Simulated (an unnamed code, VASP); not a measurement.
# One calculation of Tl, two programs

```
CELL_PARAMETERS angstrom
5.41113 0.00000 0.00000
-2.70557 4.68618 0.00000
0.00000 0.00000 3.31703
ATOMIC_POSITIONS crystal
Tl 0.00000 0.00000 0.00000
Tl 0.33333 0.66667 0.50000
Tl 0.66667 0.33333 0.50000
```

Alike in both runs: task relaxation of cell and atoms; functional revPBE; k mesh 7 × 7 × 10; occupations fermi-dirac, width 0.1 eV; no spin polarisation.

```csv
,VASP,unnamed code
version,VASP 6.6.1,unnamed code
potentials or method,"VASP PAW PBE potentials, release 64 (Tl_d), cutoff 600 eV","plane waves (420 eV) with PAW, scalar-relativistic"
valence electrons in the cell,39,39
```

```tsv
	VASP	unnamed code	unnamed code less VASP
relaxed volume (Å³/atom)	33.30	33.38	+0.079
relaxed length of the cell vector where the two differ most in proportion (Å)	3.513	3.523	+0.0095
```

VASP's potentials were made for PBE, not for revPBE.

Neither program's run includes spin-orbit coupling. Noted on VASP's run: the volume moved by over 15 %.

How long it took:

- unnamed code: 13 s of wall time on 2 threads of an Arm Neoverse V1.

Each run was timed once on a shared host, so it is rough. The unnamed code's time covers its whole relaxation, of 5 steps. The unnamed code was a development build. These times show the scale of the cost.
